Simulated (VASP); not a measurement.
Write the native input for VASP 6.6.1 that does the following.

```
Task                   : relaxation of cell and atoms
Functional             : PBE
Potentials or basis    : VASP PAW PBE potentials, release 64 (Ti_sv, W_sv)
Cutoff                 : 550 eV
k mesh                 : 6 × 6 × 1
Occupations            : gaussian, width 0.1 eV
Spin                   : no spin polarisation
Dipole correction      : no
Second try             : not_converged
Further INCAR settings : ALGO = All; EDIFF = 1e-07; IBRION = 2; EDIFFG = -0.04; NSW = 90; ISIF = 3
```

The structure of Ti2W3 lies in POSCAR:

```
Ti2W3
1.0
    2.7122000300      0.0000000000      0.0000000000
   -1.3561000200      2.3488341300      0.0000000000
    0.0000000000      0.0000000000     25.2776738100
Ti W
4 6
Direct
    0.3333333300      0.6666666700      0.1500000000
    0.3333333300      0.6666666700      0.3500000000
    0.6666666700      0.3333333300      0.8500000000
    0.6666666700      0.3333333300      0.6500000000
    0.3333333300      0.6666666700      0.7500000000
    0.3333333300      0.6666666700      0.9500000000
    0.3333333300      0.6666666700      0.5500000000
    0.6666666700      0.3333333300      0.0500000000
    0.6666666700      0.3333333300      0.2500000000
    0.6666666700      0.3333333300      0.4500000000
```

The input as run:

INCAR

```
PREC = Accurate
ENCUT = 550
EDIFF = 1E-7
ISMEAR = 0
SIGMA = 0.1
LREAL = False
LASPH = True
NELM = 300
ALGO = All
ISIF = 3
LWAVE = False
LCHARG = False
GGA = PE
IBRION = 2
NSW = 90
EDIFFG = -0.04
GGA_COMPAT = False
NELMIN = 4
ISEARCH = 1
KPAR = 4
```

KPOINTS

```
regular mesh
0
Gamma
  6 6 1
```

Potentials or basis: VASP PAW PBE potentials, release 64 (Ti_sv, W_sv).

Run with:

```bash
$ cat potpaw_PBE.64/Ti_sv/POTCAR potpaw_PBE.64/W_sv/POTCAR > POTCAR
$ mpirun -np 4 vasp_std > vasp.out
```

Results of the run:

```
Relaxed volume                        : 16.64 Å³/atom
Relaxed cell                          : a = 2.812 Å, b = 2.812 Å, c = 24.288 Å, α = 90.00°, β = 90.00°, γ = 120.00°
Space group after relaxing (to 0.1 Å) : P6_3/mmc (No. 194)
Energy gained by relaxing             : 58.8 meV/atom
Ionic steps                           : 11
Pressure after relaxing               : 0.0 GPa
Largest force after relaxing          : 0.010 eV/Å
Band gap on the k mesh                : zero (bands 66 and 67 overlap by 1.16 eV)
```

Caveat: the k points lie up to 0.43 Å⁻¹ apart in the final cell, too coarse for converged energies and pressures of a metal; spin-orbit coupling is left out, which moves the levels of the heavy elements.

It took 21 min on 4 MPI ranks on Intel(R) Xeon(R) Platinum 8488C (Sapphire Rapids), with other jobs on the host, peak memory 0.44 GiB a rank.
